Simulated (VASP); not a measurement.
# SrTa2O5 (F-43m) in VASP: relaxation of cell and atoms with PBE

Aim: the relaxation of cell and atoms of SrTa2O5 with PBE.

All numbers are computed with VASP 6.6.1; they aren't measurements. Logs are shortened: lines on timing, memory, paths and dates and some standing lists are left out, and cuts for length are marked.

## 1. The cell of the first run

Symmetry: F-43m, No. 216, cubic system. The conventional cell has a = 7.941 Å, b = 7.941 Å, c = 7.941 Å, α = 90.00°, β = 90.00°, γ = 90.00°. Within 4.4 Å of Sr (site symmetry -43m) lie 16 O at 3.31 to 3.44 Å and 10 Ta at 3.44 to 3.97 Å. Within 2.1 Å of Ta (site symmetry -43m) lie 4 O at 1.61 Å. Within 2.4 Å of Ta (site symmetry -43m) lie 4 O at 1.83 Å. O (site symmetry -43m) has 12 O at 3.28 Å and 10 Ta at 3.44 to 3.97 Å and 4 Sr at 3.44 Å within 4.3 Å. Within 2.1 Å of O (site symmetry 3m) lie 2 Ta at 1.61 to 1.83 Å.

The cell was generated, and may not be a known phase.

## 2. Relaxation of cell and atoms, PBE

Input file INCAR:

```
SYSTEM = SrTa2O5
PREC = Accurate
ENCUT = 600
EDIFF = 1E-7
ISMEAR = 0
SIGMA = 0.15
LREAL = .False.
LASPH = .True.
NELM = 120
ALGO = Normal
ISIF = 3
LWAVE = .False.
LCHARG = .False.
GGA = PE
IBRION = 2
NSW = 36
EDIFFG = -0.08
GGA_COMPAT = .False.
NELMIN = 4
```

Input file KPOINTS:

```
Automatic mesh
0
Gamma
  3 3 3
  0 0 0
```

Input file POSCAR:

```
SrTa2O5
1.0
    0.0000000000      3.9706014300      3.9706014300
    3.9706014300      0.0000000000      3.9706014300
    3.9706014300      3.9706014300      0.0000000000
Sr Ta O
1 2 5
Direct
    0.2500000000      0.2500000000      0.2500000000
    0.7500000000      0.7500000000      0.7500000000
    0.0000000000      0.0000000000      0.0000000000
    0.5000000000      0.5000000000      0.5000000000
    0.8672575100      0.8672575100      0.8672575100
    0.8672575100      0.8672575100      0.3982274700
    0.8672575100      0.3982274700      0.8672575100
    0.3982274700      0.8672575100      0.8672575100
```

Potentials or basis: VASP PAW PBE potentials, release 64 (Sr_sv, Ta_pv, O).

On the command line:

```console
$ cat potpaw_PBE.64/Sr_sv/POTCAR potpaw_PBE.64/Ta_pv/POTCAR potpaw_PBE.64/O/POTCAR > POTCAR
$ mpirun -np 1 vasp_std > vasp.out
```

OUTCAR:

```text
SYSTEM = SrTa2O5
   PREC = Accurate
   ENCUT = 600
   EDIFF = 1E-7
   ISMEAR = 0
   LREAL = .False.
   LASPH = .True.
   NELM = 120
   ISIF = 3
   GGA = PE
   IBRION = 2
   NSW = 36
   EDIFFG = -0.08
   NELMIN = 4

 ion  position               nearest neighbor table
   1  0.250  0.250  0.250-   6 3.31   7 3.31   8 3.31   5 3.31   5 3.31   5 3.31   8 3.31   6 3.31
                             6 3.31   7 3.31   7 3.31   8 3.31   3 3.44   4 3.44   3 3.44   3 3.44
   2  0.750  0.750  0.750-   6 1.61   7 1.61   8 1.61   5 1.61   3 3.44   3 3.44   3 3.44   3 3.44
                             1 3.97   1 3.97   1 3.97   1 3.97   1 3.97   1 3.97
   3  0.000  0.000  0.000-   5 1.83   6 1.83   7 1.83   8 1.83   2 3.44   2 3.44   2 3.44   2 3.44
                             1 3.44   1 3.44   1 3.44   1 3.44
   4  0.500  0.500  0.500-   1 3.44   1 3.44   1 3.44   1 3.44
   5  0.867  0.867  0.867-   2 1.61   3 1.83   1 3.31   1 3.31   1 3.31
   6  0.867  0.867  0.398-   2 1.61   3 1.83   1 3.31   1 3.31   1 3.31
   7  0.867  0.398  0.867-   2 1.61   3 1.83   1 3.31   1 3.31   1 3.31
   8  0.398  0.867  0.867-   2 1.61   3 1.83   1 3.31   1 3.31   1 3.31

  LATTYP: Found a face centered cubic cell.
 ALAT       =     7.9412028600

  Lattice vectors:

 A1 = (   0.0000000000,   3.9706014300,   3.9706014300)
 A2 = (   3.9706014300,   0.0000000000,   3.9706014300)
 A3 = (   3.9706014300,   3.9706014300,   0.0000000000)

Analysis of symmetry for initial positions (statically):
=====================================================================
 Subroutine PRICEL returns:
 Original cell was already a primitive cell.

 Routine SETGRP: Setting up the symmetry group for a
 face centered cubic supercell.

 Subroutine GETGRP returns: Found 24 space group operations
 (whereof 24 operations were pure point group operations)
 out of a pool of 48 trial point group operations.

The static configuration has the point symmetry T_d .

Analysis of symmetry for dynamics (positions and initial velocities):
=====================================================================
 Subroutine PRICEL returns:
 Original cell was already a primitive cell.

 Routine SETGRP: Setting up the symmetry group for a
 face centered cubic supercell.

 Subroutine GETGRP returns: Found 24 space group operations
 (whereof 24 operations were pure point group operations)
 out of a pool of 48 trial point group operations.

The dynamic configuration has the point symmetry T_d .

 Subroutine INISYM returns: Found 24 space group operations
 (whereof 24 operations are pure point group operations),
 and found     1 'primitive' translations

----------------------------------------------------------------------------------------
[... 107 lines left out ...]
  Thomas-Fermi vector in A             =   2.426741
   LORBIT       =      0    0 simple, 1 ext, 2 COOP (PROOUT), +10 PAW based schemes
   GGA     = PE    functional components
   LHFCALC =     F    Hartree Fock is set to
   AEXX    =    0.0000 exact exchange contribution
   IVDW    =     0    specifies the selected vdW correction
   LEPSILON=     F    determine dielectric tensor
   LRPA    =     F    only Hartree local field effects (RPA)
 conjugate gradient relaxation of ions
 non-spin polarized calculation
 Gauss-broadening in eV      SIGMA  =   0.15
  energy-cutoff  :      600.00
  volume of cell :      125.20
 maximum number of plane-waves:      4279
 NGX is ok and might be reduce to    48

--------------------------------------- Ionic step        1  -------------------------------------------

 number of electron      61.9999998 magnetization

 Free energy of the ion-electron system (eV)
  ---------------------------------------------------
  ext. energy  EPLUGINS =         0.00000000
  ---------------------------------------------------
  free energy    TOTEN  =       -54.53043373 eV

  energy without entropy =      -54.47473588  energy(sigma->0) =      -54.50258481

------------------------ aborting loop because EDIFF is reached ----------------------------------------

  FORCE on cell =-STRESS in cart. coord.  units (eV):
  Direction    XX          YY          ZZ          XY          YZ          ZX
  --------------------------------------------------------------------------------------
  -------------------------------------------------------------------------------------
  Total       50.0377166     50.0377166     50.0377166      0.0000000      0.0000000      0.0000000
  in kB      640.3378676    640.3378676    640.3378676      0.0000000      0.0000000      0.0000000
  external PRESSURE =     640.3378676 kB  Pullay stress =       0.0000000 kB
[... 29 lines left out ...]
--------------------------------------- Ionic step        2  -------------------------------------------

 number of electron      61.9999981 magnetization

 E-fermi :  -0.8119     XC(G=0):  -6.4520

 val. band max:       -0.8197713542   @ k =   0.3333   0.3333   0.0000
 cond. band min:      -0.8021164316   @ k =   0.3333   0.0000   0.0000
 fundamental gap:      0.0176549226
 Fermi energy:        -0.8119042408

 k-point     1 :       0.0000    0.0000    0.0000
  band No.  band energies     occupation
      1     -39.6560      2.00000
      2     -37.1993      2.00000
      3     -37.1993      2.00000
      4     -37.1993      2.00000
      5     -35.8018      2.00000
      6     -35.8018      2.00000
[... 226 lines left out ...]
  FREE ENERGIE OF THE ION-ELECTRON SYSTEM (eV)
  ---------------------------------------------------
  free  energy   TOTEN  =       -49.2442502763 eV

  energy  without entropy=      -49.1038006448  energy(sigma->0) =      -49.17402546

[... ionic steps 4 to 10 ...]

--------------------------------------- Ionic step       11  -------------------------------------------

 number of electron      61.9999989 magnetization

------------------------ aborting loop because EDIFF is reached ----------------------------------------
[... 79 lines left out ...]
--------------------------------------- Ionic step       13  -------------------------------------------

 number of electron      61.9999979 magnetization

 Free energy of the ion-electron system (eV)
  ---------------------------------------------------
  ext. energy  EPLUGINS =         0.00000000
  ---------------------------------------------------
  free energy    TOTEN  =       -63.21767442 eV

  energy without entropy =      -63.15666949  energy(sigma->0) =      -63.18717196

 E-fermi :   2.8357     XC(G=0):  -8.6304

 val. band max:        2.7439670376   @ k =   0.3333   0.3333   0.0000
 cond. band min:       2.8928431362   @ k =  -0.3333   0.3333   0.0000
 fundamental gap:      0.1488760986
 Fermi energy:         2.8356529419

 k-point     1 :       0.0000    0.0000    0.0000
  band No.  band energies     occupation
      1     -35.4769      2.00000
      2     -34.1367      2.00000
      3     -34.1367      2.00000
      4     -34.1367      2.00000
      5     -33.9896      2.00000
      6     -33.9896      2.00000
[... 184 lines left out ...]
  FREE ENERGIE OF THE ION-ELECTRON SYSTEM (eV)
  ---------------------------------------------------
  free  energy   TOTEN  =       -63.2176744209 eV

  energy  without entropy=      -63.1566694898  energy(sigma->0) =      -63.18717196

 reached required accuracy - stopping structural energy minimisation
```

OSZICAR:

```text
N       E                     dE             d eps       ncg     rms          rms(c)
DAV:   1     0.623087636179E+03    0.62309E+03   -0.37036E+04   304   0.183E+03
DAV:   2    -0.191202121477E+02   -0.64221E+03   -0.62862E+03   348   0.469E+02
DAV:   3    -0.672266145965E+02   -0.48106E+02   -0.47346E+02   408   0.130E+02
[... 236 lines left out ...]
DAV:   6    -0.632176740380E+02   -0.13326E-04   -0.14082E-04   443   0.583E-02    0.458E-02
DAV:   7    -0.632176762689E+02   -0.22310E-05   -0.12762E-05   438   0.159E-02    0.129E-02
DAV:   8    -0.632176742921E+02    0.19768E-05   -0.47349E-06   395   0.739E-03    0.297E-03
DAV:   9    -0.632176744302E+02   -0.13810E-06   -0.55895E-07   280   0.270E-03    0.910E-04
DAV:  10    -0.632176744209E+02    0.92386E-08   -0.35581E-08   193   0.116E-03
  13 F= -.63217674E+02 E0= -.63187172E+02  d E =-.153071E-01
```

It took 10 min on 1 thread of Intel Xeon 8481C, shared host; peak memory 0.36 GiB.

What came out:

| Item | Value |
| --- | --- |
| Free energy | -63.2177 eV |
| Relaxed volume | 20.80 Å³/atom |
| Relaxed cell | a = 6.173 Å, b = 6.173 Å, c = 6.173 Å, α = 60.00°, β = 60.00°, γ = 60.00° |
| Space group after relaxing (to 0.1 Å) | F-43m (No. 216) |
| Pressure after relaxing | 0.1 GPa |
| Largest force after relaxing | 0.036 eV/Å |
| Band gap on the k mesh | zero (bands 31 and 32 overlap by 0.72 eV) |

Forces in eV/Å, atoms in the order of the input:
```
Sr   0.000  0.000  0.000
Ta   0.000  0.000  0.000
Ta   0.000  0.000  0.000
O    0.000  0.000  0.000
O   -0.021 -0.021 -0.021
O    0.021  0.021 -0.021
O    0.021 -0.021  0.021
O   -0.021  0.021  0.021
```

Final structure:
```xyz
8
Lattice="0.0000 4.3653 4.3653 4.3653 0.0000 4.3653 4.3653 4.3653 0.0000" Properties=species:S:1:pos:R:3 pbc="T T T"
Sr    2.1826    2.1826    2.1826
Ta    6.5479    6.5479    6.5479
Ta    0.0000    0.0000    0.0000
O     4.3653    4.3653    4.3653
O     7.6429    7.6429    7.6429
O     5.4528    5.4528    7.6429
O     5.4528    7.6429    5.4528
O     7.6429    5.4528    5.4528
```

Caveat: the k points lie up to 0.42 Å⁻¹ apart in the final cell, too coarse for converged energies and pressures of a metal; the volume moved by over 15 % at a fixed basis, so the end points are rough; spin-orbit coupling is left out, which moves the levels of the heavy elements; the relaxation stopped at a loose force limit of 0.08 eV/Å, so its end isn't a converged minimum.

The gap in the log of VASP goes by the Fermi energy; the results here count the filled bands.